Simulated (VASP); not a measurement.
# Ru: single point with PBE

Ru:

```xyz
1
Lattice="0.0000 1.9307 1.9307 1.9307 0.0000 1.9307 1.9307 1.9307 0.0000" Properties=species:S:1:pos:R:3 pbc="T T T"
Ru    0.0000    0.0000    0.0000
```

This isn't the form of Ru at room conditions, which is hcp.

| Property | Result |
| --- | --- |
| Program | VASP 6.6.1 |
| Task | single point |
| Functional | PBE |
| Potentials or basis | VASP PAW PBE potentials, release 64 (Ru_pv) |
| Cutoff | 520 eV |
| k mesh | 23 × 23 × 23 |
| Occupations | fermi-dirac, width 0.05 eV |
| Spin | collinear spin, ferromagnetic start |
| Starting moments | [1.0] μB |

- Pressure: -11.5 GPa
- Band gap on the k mesh: zero (filled and empty bands overlap)
- Net moment: 0.00 μB per cell
- Valence electrons inside the program's atomic spheres: Ru 12.55

Levels at points of the mesh, in eV from the Fermi level:
Spin up:
| k point | band 4 | band 5 | band 6 | band 7 | band 8 | band 9 | band 10 | band 11 |
| --- | --- | --- | --- | --- | --- | --- | --- | --- |
| (0.00, 0.00, 0.00) | -7.57 | -2.38 | -2.38 | -2.38 | -0.14 | -0.14 | 10.59 | 15.07 |
Spin down:
| k point | band 3 | band 4 | band 5 | band 6 | band 7 | band 8 | band 9 | band 10 | band 11 | band 12 |
| --- | --- | --- | --- | --- | --- | --- | --- | --- | --- | --- |
| (0.00, 0.00, 0.00) | -42.43 | -7.58 | -2.38 | -2.38 | -2.38 | -0.14 | -0.14 | 10.59 | 15.07 | 20.49 |

Wall time 49 s on 1 thread of Intel(R) Xeon(R) 6975P-C (Granite Rapids), with other jobs on the host, peak memory 0.23 GiB.

Caveat: the cell stands under tension.
